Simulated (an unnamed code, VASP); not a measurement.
## One calculation of AlFe, two programs

```xyz
2
Lattice="2.8413 0.0000 0.0000 0.0000 2.8413 0.0000 0.0000 0.0000 2.8413" Properties=species:S:1:pos:R:3 pbc="T T T"
Al    0.0000    0.0000    0.0000
Fe    1.4207    1.4207    1.4207
```

Alike in both runs: functional PBEsol; k mesh 6 × 6 × 6; no spin polarisation.

The unnamed code relaxed the structure, and its values are those at the end. VASP's run is a single point on that final structure, the one shown.

```csv
,VASP,unnamed code
version,VASP 6.6.1,unnamed code
potentials or method,"VASP PAW PBE potentials, release 64 (Al, Fe), cutoff 600 eV",PAW plane waves
occupations,"fermi-dirac, width 0.1 eV",fermi-dirac
valence electrons in the cell,11,19
```

```csv
,VASP,unnamed code,unnamed code less VASP
gap on the k mesh at the Fermi level (eV),none,none,-
pressure (GPa),0.1,0.0,-0.19
```

VASP's potentials were made for PBE, not for PBEsol. A gap of «none» marks a metal or a gap that the smearing closes. VASP's potentials hold 11 valence electrons a cell and the unnamed code's 19, so a difference there can come from the potentials and not from the codes.

The k mesh is coarse, so the values compare programs but aren't converged.

Run times:

|  | unnamed code | VASP |
| --- | --- | --- |
| wall time | 3.3 s | not given |
| run on | 1 thread | 1 core |
| processor | Arm Neoverse V2 | AMD EPYC 7R43 (Zen 3) |
| launch command | `dft run input.yaml --threads 1 --pin off --max-ram 2560MiB --backend cpu --events-out ev --progress --plain --runs-dir out` | `mpirun -np 1 vasp_std > vasp.out` |

Each time is that of a single run on a host shared with other jobs, which can slow it. The unnamed code's time covers its whole relaxation, of 5 steps. The unnamed code was a development build. These times show the scale of the cost.
